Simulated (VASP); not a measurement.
# TaIn (Fm-3m) in VASP: a series of runs

Runs on TaIn. Level: PBE. Tasks: single point.

Program: VASP 6.6.1. These are calculated values, not measurements. Logs are shortened: lines on timing, memory, paths and dates and some standing lists are left out, and cuts for length are marked.

### Step 1. The cell of the first run

It takes space group Fm-3m (No. 225, cubic). Conventional cell: a = 5.621 Å, b = 5.621 Å, c = 5.621 Å, α = 90.00°, β = 90.00°, γ = 90.00°. Ta (site symmetry m-3m) has 6 In at 2.81 Å within 3.7 Å. Within 3.7 Å of In (site symmetry m-3m) lie 6 Ta at 2.81 Å.

The cell was generated, and may not be a known phase.

### Step 2. Single point, PBE

INCAR reads:

```
SYSTEM = TaIn
PREC = Accurate
ENCUT = 500
EDIFF = 1E-6
ISMEAR = 0
SIGMA = 0.1
LREAL = .False.
LASPH = .True.
NELM = 120
ALGO = Normal
ISIF = 2
LWAVE = .False.
LCHARG = .False.
GGA = PE
NBANDS = 19
GGA_COMPAT = .False.
```

KPOINTS reads:

```
regular mesh
0
Gamma
  6 6 6
  0 0 0
```

POSCAR reads:

```
TaIn
1.0
    0.0000000000      2.8104090741      2.8104090741
    2.8104090741      0.0000000000      2.8104090741
    2.8104090741      2.8104090741      0.0000000000
Ta In
1 1
Direct
    0.0000000000      0.0000000000      0.0000000000
    0.5000000000      0.5000000000      0.5000000000
```

Potentials or basis: VASP PAW PBE potentials, release 64 (Ta_pv, In_d).

Command:

```bash
$ cat potpaw_PBE.64/Ta_pv/POTCAR potpaw_PBE.64/In_d/POTCAR > POTCAR
$ mpirun -np 1 vasp_std > vasp.out
```

OUTCAR:

```text
SYSTEM = TaIn
   PREC = Accurate
   ENCUT = 500
   EDIFF = 1E-6
   ISMEAR = 0
   LREAL = .False.
   LASPH = .True.
   NELM = 120
   ISIF = 2
   GGA = PE

 ion  position               nearest neighbor table
   1  0.000  0.000  0.000-   2 2.81   2 2.81   2 2.81   2 2.81   2 2.81   2 2.81
   2  0.500  0.500  0.500-   1 2.81   1 2.81   1 2.81   1 2.81   1 2.81   1 2.81

  LATTYP: Found a face centered cubic cell.
 ALAT       =     5.6208181482

  Lattice vectors:

 A1 = (   0.0000000000,   2.8104090741,   2.8104090741)
 A2 = (   2.8104090741,   0.0000000000,   2.8104090741)
 A3 = (   2.8104090741,   2.8104090741,   0.0000000000)

Analysis of symmetry for initial positions (statically):
=====================================================================
 Subroutine PRICEL returns:
 Original cell was already a primitive cell.

 Routine SETGRP: Setting up the symmetry group for a
 face centered cubic supercell.

 Subroutine GETGRP returns: Found 48 space group operations
 (whereof 48 operations were pure point group operations)
 out of a pool of 48 trial point group operations.

The static configuration has the point symmetry O_h .

Analysis of symmetry for dynamics (positions and initial velocities):
=====================================================================
 Subroutine PRICEL returns:
 Original cell was already a primitive cell.

 Routine SETGRP: Setting up the symmetry group for a
 face centered cubic supercell.

 Subroutine GETGRP returns: Found 48 space group operations
 (whereof 48 operations were pure point group operations)
 out of a pool of 48 trial point group operations.

The dynamic configuration has the point symmetry O_h .

 Subroutine INISYM returns: Found 48 space group operations
 (whereof 48 operations are pure point group operations),
 and found     1 'primitive' translations

----------------------------------------------------------------------------------------

                                     Primitive cell

  volume of cell :      44.3955

  direct lattice vectors                    reciprocal lattice vectors
     0.000000000  2.810409074  2.810409074    -0.177910043  0.177910043  0.177910043
     2.810409074  0.000000000  2.810409074     0.177910043 -0.177910043  0.177910043
     2.810409074  2.810409074  0.000000000     0.177910043  0.177910043 -0.177910043

  length of vectors
     3.974518628  3.974518628  3.974518628     0.308149234  0.308149234  0.308149234

  position of ions in fractional coordinates (direct lattice)
     0.000000000  0.000000000  0.000000000
     0.500000000  0.500000000  0.500000000

  ion indices of the primitive-cell ions
   primitive index   ion index
[... 65 lines left out ...]
   EDIFF  = 0.1E-05   stopping-criterion for ELM
   LREAL  =      F    real-space projection
   EDIFFG = 0.1E-04   stopping-criterion for IOM
   NSW    =      0    number of steps for IOM
   IBRION =     -1    ionic relax: 0-MD 1-quasi-New 2-CG
   NFREE  =      0    steps in history (QN), initial steepest desc. (CG)
   ISIF   =      2    stress and relaxation
   ISYM   =      2    0-nonsym 1-usesym 2-fastsym
   POTIM  = 0.5000    time-step for ionic-motion
   TEBEG  =    0.0;   TEEND  =   0.0 temperature during run
   PSTRESS=    0.0 pullay stress
   NELECT =      24.0000    total number of electrons
   NUPDOWN=      -1.0000    fix difference up-down
   EMIN   =  10.00;   EMAX   =-10.00  energy-range for DOS
   EFERMI =   0.00;   METHOD = LEGACY
   ISMEAR =     0;   SIGMA  =   0.10  broadening in eV -4-tet -1-fermi 0-gaus
   EFERMI_NEDOS =   21; number of points for ismear=-14 and -15
   IALGO  =     38    algorithm
   IMIX   =      4    mixing-type and parameters
     AMIX     =   0.40;   BMIX     =  1.00
     AMIX_MAG =   1.60;   BMIX_MAG =  1.00
  volume/ion in A,a.u.               =      22.20       149.80
  Fermi-wavevector in a.u.,A,eV,Ry     =   1.333621  2.520178 24.198568  1.778545
  Thomas-Fermi vector in A             =   2.462465
   LORBIT       =      0    0 simple, 1 ext, 2 COOP (PROOUT), +10 PAW based schemes
   GGA     = PE    functional components
   LHFCALC =     F    Hartree Fock is set to
   AEXX    =    0.0000 exact exchange contribution
   IVDW    =     0    specifies the selected vdW correction
   LEPSILON=     F    determine dielectric tensor
   LRPA    =     F    only Hartree local field effects (RPA)
 non-spin polarized calculation
 Gauss-broadening in eV      SIGMA  =   0.10
  energy-cutoff  :      500.00
  volume of cell :       44.40
 maximum number of plane-waves:      1158
 NGX is ok and might be reduce to    30
   NGX = 15   NGY = 15   NGZ = 15

 number of electron      23.9999996 magnetization

 Free energy of the ion-electron system (eV)
  ---------------------------------------------------
  ext. energy  EPLUGINS =         0.00000000
  ---------------------------------------------------
  free energy    TOTEN  =       -12.48440720 eV

  energy without entropy =      -12.48113610  energy(sigma->0) =      -12.48277165

 E-fermi :   6.8635     XC(G=0): -11.2532

 val. band max:        6.5971132278   @ k =   0.0000   0.0000   0.0000
 cond. band min:       6.9278573579   @ k =   0.3333   0.3333   0.0000
 fundamental gap:      0.3307441300
 Fermi energy:         6.8635442798

 k-point     1 :       0.0000    0.0000    0.0000
  band No.  band energies     occupation
      1     -28.3709      2.00000
      2     -28.3709      2.00000
      3     -28.3709      2.00000
      4      -7.5332      2.00000
      5      -7.5332      2.00000
      6      -7.3663      2.00000
[... 329 lines left out ...]
      6      -7.3770      2.00000
[... 11 lines left out ...]
     18      15.4868      0.00000
     19      17.5960      0.00000

------------------------ aborting loop because EDIFF is reached ----------------------------------------

  FORCE on cell =-STRESS in cart. coord.  units (eV):
  Direction    XX          YY          ZZ          XY          YZ          ZX
  --------------------------------------------------------------------------------------
  -------------------------------------------------------------------------------------
  Total       -0.0065031     -0.0065031     -0.0065031      0.0000000      0.0000000     -0.0000000
  in kB       -0.2346900     -0.2346900     -0.2346900      0.0000000      0.0000000     -0.0000000
  external PRESSURE =      -0.2346900 kB  Pullay stress =       0.0000000 kB

 VOLUME and BASIS-vectors are now :
 -----------------------------------------------------------------------------
  energy-cutoff  :      500.00
  volume of cell :       44.40
      direct lattice vectors                 reciprocal lattice vectors
     0.000000000  2.810409074  2.810409074    -0.177910043  0.177910043  0.177910043
     2.810409074  0.000000000  2.810409074     0.177910043 -0.177910043  0.177910043
     2.810409074  2.810409074  0.000000000     0.177910043  0.177910043 -0.177910043

 POSITION                                       TOTAL-FORCE (eV/Angst)
 -----------------------------------------------------------------------------------
      0.00000      0.00000      0.00000         0.000000      0.000000      0.000000
      2.81041      2.81041      2.81041        -0.000000     -0.000000     -0.000000
 -----------------------------------------------------------------------------------
    total drift:                                0.000000      0.000000      0.000000

  FREE ENERGIE OF THE ION-ELECTRON SYSTEM (eV)
  ---------------------------------------------------
  free  energy   TOTEN  =       -12.4844071969 eV

  energy  without entropy=      -12.4811360953  energy(sigma->0) =      -12.48277165
```

stdout:

```text
POSCAR found type information on POSCAR TaIn
 POSCAR found :  2 types and       2 ions
 scaLAPACK will be used
 LDA part: xc-table for (Slater+PW92), standard interpolation
 POSCAR, INCAR and KPOINTS ok, starting setup
 FFT: planning ... GRIDC
 FFT: planning ... GRID_SOFT
 FFT: planning ... GRID
 WAVECAR not read
 entering main loop
```

Run time: 16 s. Hardware: 1 thread of Intel Xeon 8481C, shared host; peak memory 0.17 GiB.

Results:

| Quantity | Value |
| --- | --- |
| Free energy | -12.4844 eV |
| Pressure | 0.0 GPa |
| Band gap on the k mesh | zero (bands 12 and 13 overlap by 1.52 eV) |

Caveat: spin-orbit coupling is left out, which moves the levels of the heavy elements.

### Step 3. Single point, PBE

INCAR reads:

```
PREC     = Accurate       # precision mode
ENCUT    = 500            # plane-wave cutoff, eV
EDIFF    = 1E-6           # SCF threshold, eV
ISMEAR   = 0              # smearing method
SIGMA    = 0.1            # smearing width, eV
LREAL    = False          # projectors in reciprocal space
LASPH    = True           # aspherical terms in the spheres
NELM     = 120            # most SCF steps
ALGO     = Normal         # electronic algorithm
ISIF     = 2              # what is computed and relaxed
LWAVE    = False          # write WAVECAR
LCHARG   = True           # write CHGCAR
GGA      = PE             # functional
LELF     = True           # ELF
LVHAR    = True         
NBANDS   = 19             # bands
GGA_COMPAT= False
```

KPOINTS reads:

```
regular mesh
0
Gamma
  18 18 18
```

POSCAR is that of step 2.

Potentials or basis: VASP PAW PBE potentials, release 64 (Ta_pv, In_d).

Command:

```bash
$ cat potpaw_PBE.64/Ta_pv/POTCAR potpaw_PBE.64/In_d/POTCAR > POTCAR
$ mpirun -np 1 vasp_std > vasp.out
```

It took 6.2 min on 1 thread of Intel Xeon 8481C, shared host; peak memory 0.29 GiB.

The run converged. Its results:

```
Free energy            : -12.4869 eV
Pressure               : 0.1 GPa
Band gap on the k mesh : zero (bands 12 and 13 overlap by 1.52 eV)
```

Levels at points of the mesh, in eV from the Fermi level:
```tsv
k point	band 9	band 10	band 11	band 12	band 13	band 14	band 15	band 16
(0.00, 0.00, 0.00)	-9.16	-0.16	-0.16	-0.16	0.74	0.74	4.86	4.86
(0.50, 0.00, 0.00)	-5.27	-5.03	-1.76	-1.76	1.16	1.16	1.52	6.13
(0.50, 0.50, 0.00)	-6.12	-2.56	-1.50	1.30	1.30	1.41	1.73	1.73
```

Caveat: spin-orbit coupling is left out, which moves the levels of the heavy elements.

The gap in the log of VASP goes by the Fermi energy; the results here count the filled bands.